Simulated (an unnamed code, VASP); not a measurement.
**Two plane-wave programs on Ba4Sb2N**

```
CELL_PARAMETERS angstrom
0.00000 5.15313 0.00000
5.15313 0.00000 0.00000
2.57656 2.57656 -9.03811
ATOMIC_POSITIONS crystal
Ba 0.32751 0.32751 0.34498
Ba 0.67249 0.67249 0.65502
Ba 0.50000 0.00000 0.00000
Ba 0.00000 0.50000 0.00000
N 0.50000 0.50000 0.00000
Sb 0.13680 0.13680 0.72640
Sb 0.86320 0.86320 0.27360
```

Alike in both runs: task relaxation of cell and atoms; functional PBE; k mesh 4 × 4 × 4; occupations gaussian, width 0.1184 eV; no spin polarisation.

|  | VASP | unnamed code |
| --- | --- | --- |
| version | VASP 6.6.1 | unnamed code |
| potentials or method | VASP PAW PBE potentials, release 64 (Ba_sv, N, Sb) | PAW plane waves |
| plane-wave cutoff (eV) | 600 | 420 |
| valence electrons in the cell | 55 | 75 |

|  | VASP | unnamed code | unnamed code less VASP |
| --- | --- | --- | --- |
| gap on the k mesh at the Fermi level, each at its own relaxed structure (eV) | none | none | - |
| relaxed volume (Å³/atom) | 37.60 | 36.97 | -0.629 |

A gap of «none» marks a metal or a gap that the smearing closes. VASP's potentials hold 55 valence electrons a cell and the unnamed code's 75, so a difference there can come from the potentials and not from the codes.

Spin-orbit coupling is off throughout.

Cost of the runs:

|  | VASP | unnamed code |
| --- | --- | --- |
| wall time | not given | 75 s |
| run on | 1 core | 1 thread |
| processor | Intel Xeon 6975P-C (Granite Rapids) | Arm Neoverse V2 |
| launch command | `mpirun -np 1 vasp_std > vasp.out` | `dft run input.yaml --threads 1 --pin off --max-ram 2560MiB --backend cpu --events-out ev --progress --plain --runs-dir out` |

Each run was timed once on a shared host, so it is rough. The unnamed code's time covers its whole relaxation, of 7 steps. The unnamed code was a development build. These times show the scale of the cost.
